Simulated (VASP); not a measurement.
A run of VASP 6.6.1 is set up as follows.

Contents of INCAR:

```
PREC = Accurate
ENCUT = 600
EDIFF = 1E-6
ISMEAR = -1
SIGMA = 0.1
LREAL = False
LASPH = True
NELM = 120
ALGO = Normal
ISIF = 2
LWAVE = False
LCHARG = False
GGA = PE
NBANDS = 16
GGA_COMPAT = False
```

File KPOINTS:

```
Automatic mesh
0
Gamma
  8 8 8
```

The input POSCAR:

```
CuCl
1.0
    0.0000000000      2.7100000000      2.7100000000
    2.7100000000      0.0000000000      2.7100000000
    2.7100000000      2.7100000000      0.0000000000
Cu Cl
1 1
Direct
   -0.0036900369      0.0036900369      0.0036900369
    0.2500000000      0.2500000000      0.2500000000
```

Potentials or basis: VASP PAW PBE potentials, release 64 (Cu, Cl).

The run is started by

```bash
$ cat potpaw_PBE.64/Cu/POTCAR potpaw_PBE.64/Cl/POTCAR > POTCAR
$ mpirun -np 1 vasp_std > vasp.out
```

Q: Predict the pressure.

A: 0.3 GPa.

Q: Estimate the band gap on the k mesh.

A: 0.52 eV.

Forces on the atoms (eV/Å):
```
Cu  -0.031  0.000  0.000
Cl   0.031  0.000  0.000
```

Caveat: semilocal functionals underestimate gaps, and a narrow one can read as zero.

The PBE single point behind this (2 atoms in its input) needed 1.8 min (wall time) on one MPI rank of Intel Xeon 8259CL. The host was shared with other jobs, which can slow a run.
